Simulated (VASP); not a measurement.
Write the native input for VASP 6.6.1 that does the following.

| Property | Result |
| --- | --- |
| Task | single point |
| Functional | PBE |
| Potentials or basis | VASP PAW PBE potentials, release 64 (Na_pv, Ge_d, B, H) |
| Cutoff | 500 eV |
| k mesh | 3 × 3 × 3 |
| Occupations | gaussian, width 0.15 eV |
| Spin | no spin polarisation |
| Dipole correction | no |
| Further INCAR settings | ALGO = Normal; EDIFF = 1e-06; NBANDS = 29 |

The structure of Na3GeBH2 lies in POSCAR:

```
Na3GeBH2
1.0
    6.7015932462     -0.0000000036      0.0000000000
   -3.3507966199      5.8037499988      0.0000000000
    0.0000000000      0.0000000000      3.6360879176
Na Ge B H
3 1 1 2
Direct
    0.5000000000      0.0000000000      0.5000000000
    0.0000000000      0.5000000000      0.5000000000
    0.5000000000      0.5000000000      0.5000000000
    0.0000000000      0.0000000000      0.5000000000
    0.0000000000      0.0000000000      0.0000000000
    0.3333333333      0.6666666667      0.8123620048
    0.6666666667      0.3333333333      0.1876379952
```

The cell was generated, and may not be a known phase.

One way to write it, as run:

INCAR

```
SYSTEM = Na3GeBH2
PREC = Accurate
ENCUT = 500
EDIFF = 1E-6
ISMEAR = 0
SIGMA = 0.15
LREAL = .FALSE.
LASPH = .TRUE.
NELM = 120
ALGO = Normal
ISIF = 2
LWAVE = .FALSE.
LCHARG = .FALSE.
GGA = PE
NBANDS = 29
GGA_COMPAT = .FALSE.
```

KPOINTS

```
regular mesh
0
G
  3 3 3
  0 0 0
```

Potentials or basis: VASP PAW PBE potentials, release 64 (Na_pv, Ge_d, B, H).

Run with:

```console
$ cat potpaw_PBE.64/Na_pv/POTCAR potpaw_PBE.64/Ge_d/POTCAR potpaw_PBE.64/B/POTCAR potpaw_PBE.64/H/POTCAR > POTCAR
$ mpirun -np 1 vasp_std > vasp.out
```

It gave:

The pressure is 0.0 GPa, the largest force is 0.010 eV/Å and the band gap on the k mesh is 2.72 eV (least direct gap 2.75 eV).

Caveat: the k points lie up to 0.58 Å⁻¹ apart.

It took 45 s on 1 thread of Intel Xeon 8481C, with other jobs on the host, peak memory 0.26 GiB.
